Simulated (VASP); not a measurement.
Mg13Zn3S16:

```xyz
64
Lattice="11.1909 0.0000 0.0000 0.0000 11.1909 0.0000 0.0000 0.0000 11.1909" Properties=species:S:1:pos:R:3 pbc="T T T"
Zn   11.1497    0.0058    0.0137
Zn   11.1849    5.5507    0.0176
Zn    8.3813    2.7952    5.5597
Zn    2.8023   11.1816    8.4143
Zn    8.3890   11.1874    2.7693
Zn   11.1753    2.8098    8.3962
Mg   11.1719   11.1869    5.5493
Mg    0.0111    5.6274    5.5678
Mg    5.6162   11.1424    0.0005
Mg    5.6241   11.1824    5.6070
Mg    5.6236    5.6200    0.0117
Mg    5.5839    5.5623    5.5770
Mg    2.8238    2.7921    0.0073
Mg    2.7998    2.7710    5.6084
Mg    2.7949    8.3814    0.0157
Mg    2.8223    8.4123    5.5824
Mg    8.3977    2.8179    0.0243
Mg    8.3858    8.3873    0.0343
Mg    8.3882    8.3673    5.5861
Mg    2.8022    0.0004    2.8151
Mg    2.7741    5.6264    2.8327
Mg    2.8049    5.6440    8.4252
Mg    8.4062   11.1745    8.3888
Mg    8.4036    5.5983    2.7880
Mg    8.4014    5.6075    8.4265
Mg    0.0356    2.7992    2.7637
Mg    0.0147    8.3918    2.7985
Mg   11.1861    8.3691    8.4052
Mg    5.5828    2.7956    2.8133
Mg    5.6097    2.7981    8.4156
Mg    5.5945    8.3929    2.7873
Mg    5.5849    8.4029    8.4133
S     1.3964    1.3970    1.3752
S     1.3873    1.4027    6.9820
S     1.4064    7.0123    1.3618
S     1.3935    6.9910    6.9863
S     7.0340    1.3836    1.4072
S     7.0167    1.3801    6.9762
S     6.9879    6.9800    1.4191
S     7.0001    6.9753    6.9667
S     4.1940    4.2039    1.3875
S     4.1944    4.1974    7.0241
S     4.1879    9.8256    1.3980
S     4.1753    9.8151    6.9921
S     9.8028    4.1813    1.4090
S     9.7777    4.1950    6.9685
S     9.7940    9.7990    1.3800
S     9.8164    9.7642    7.0004
S     4.1888    1.4279    4.1679
S     4.2220    1.3475    9.7653
S     4.1936    6.9994    4.1976
S     4.1959    7.0077    9.7711
S     9.7975    1.3949    4.1790
S     9.8109    1.4023    9.7826
S     9.8050    6.9875    4.1792
S     9.7796    6.9793    9.7974
S     1.4301    4.1922    4.2304
S     1.3924    4.1914    9.8188
S     1.4163    9.7877    4.2324
S     1.4279    9.7775    9.7909
S     6.9868    4.2140    4.1985
S     6.9695    4.2120    9.7973
S     6.9825    9.8048    4.1964
S     6.9779    9.8097    9.7902
```

```yaml
Program: VASP 6.6.1
Task: relaxation of volume and atoms at fixed shape
Functional: PBEsol
Potentials_or_basis: VASP PAW PBE potentials, release 64 (Zn, Mg, S)
Cutoff: 600 eV
k_mesh: 1 × 1 × 1, shifted
Occupations: fermi-dirac, width 0.05 eV
Spin: no spin polarisation
```

At the start: pressure 0.1 GPa; volume 21.90 Å³/atom.

Task: How do energy, volume and symmetry change on relaxing?

Result: Over 12 steps the energy falls by 13.1 meV/atom; space group P1 (No. 1, to 0.1 Å) before and after.

The path:
```csv
step,energy change (eV),largest force (eV/Å),pressure (GPa),volume (Å³)
1,0.0000,0.8929,0.10,1401.49
2,-0.4649,0.5376,-0.11,1404.40
3,-0.6340,0.3271,-0.25,1407.46
4,-0.7343,0.2124,0.08,1399.46
5,-0.7636,0.1716,0.41,1392.08
6,-0.8079,0.1163,-0.11,1403.63
7,-0.8085,0.1160,-0.17,1405.03
8,-0.8264,0.0609,-0.03,1401.74
9,-0.8283,0.0705,0.04,1400.28
10,-0.8330,0.0370,0.00,1401.17
11,-0.8338,0.0413,-0.02,1401.73
12,-0.8353,0.0226,0.01,1400.92
```

Final structure:
```
Zn Mg S
1.0
    11.18935    0.00000    0.00000
     0.00000   11.18935    0.00000
     0.00000    0.00000   11.18935
Zn Mg S
6 26 32
Direct
  0.99995 0.00278 0.99804
  0.99976 0.49769 0.99816
  0.75253 0.24771 0.49930
  0.24593 0.00225 0.75240
  0.75231 0.00254 0.24913
  0.99960 0.24813 0.75147
  0.99765 0.00265 0.50199
  0.99894 0.49620 0.50137
  0.50093 0.99931 0.99963
  0.50211 0.00253 0.49978
  0.50002 0.49985 0.00009
  0.50132 0.49759 0.50066
  0.24547 0.24756 0.99595
  0.24831 0.24787 0.50456
  0.24670 0.75223 0.99843
  0.24950 0.75234 0.50226
  0.75565 0.24833 0.99998
  0.75374 0.75169 0.00165
  0.75075 0.75105 0.49805
  0.24806 0.00051 0.24870
  0.24798 0.49942 0.24836
  0.24619 0.49864 0.75237
  0.75466 0.00263 0.74953
  0.75271 0.49818 0.25003
  0.75330 0.49577 0.75015
  0.99805 0.24816 0.24811
  0.99885 0.75246 0.24627
  0.00133 0.75108 0.75353
  0.50328 0.24811 0.25114
  0.50118 0.24769 0.74877
  0.50181 0.75191 0.25025
  0.49884 0.75235 0.74977
  0.12006 0.12085 0.12054
  0.12292 0.12501 0.63487
  0.11959 0.62102 0.11852
  0.12367 0.62475 0.62574
  0.63080 0.12138 0.12711
  0.63164 0.12889 0.62114
  0.62671 0.62495 0.12586
  0.62636 0.62488 0.62572
  0.37419 0.37138 0.12374
  0.37406 0.37491 0.62734
  0.37417 0.87458 0.12477
  0.37016 0.88331 0.62983
  0.88027 0.37889 0.12072
  0.87614 0.36270 0.62508
  0.87631 0.88697 0.12359
  0.87581 0.87339 0.62578
  0.37347 0.12538 0.37542
  0.37167 0.12063 0.87068
  0.37533 0.62539 0.37555
  0.37336 0.62564 0.87505
  0.86784 0.12532 0.37431
  0.88427 0.12514 0.87466
  0.87695 0.62490 0.37448
  0.87953 0.62054 0.87929
  0.12466 0.37160 0.37516
  0.11457 0.37391 0.87394
  0.12314 0.87639 0.37556
  0.12355 0.88479 0.87595
  0.63175 0.37016 0.37961
  0.62590 0.37206 0.87634
  0.63059 0.88107 0.37008
  0.62830 0.87588 0.87378
```

Caveat: the PAW data sets were made with another functional, which shifts forces and pressure a little.

Cost: the PBEsol cell relaxation behind this (64 atoms in its input) took 50 min of wall time on 4 MPI ranks of AMD EPYC 9R45 (Zen 5). The command was `mpirun -np 4 vasp_std > vasp.out`. The host was shared, so the time is rough.
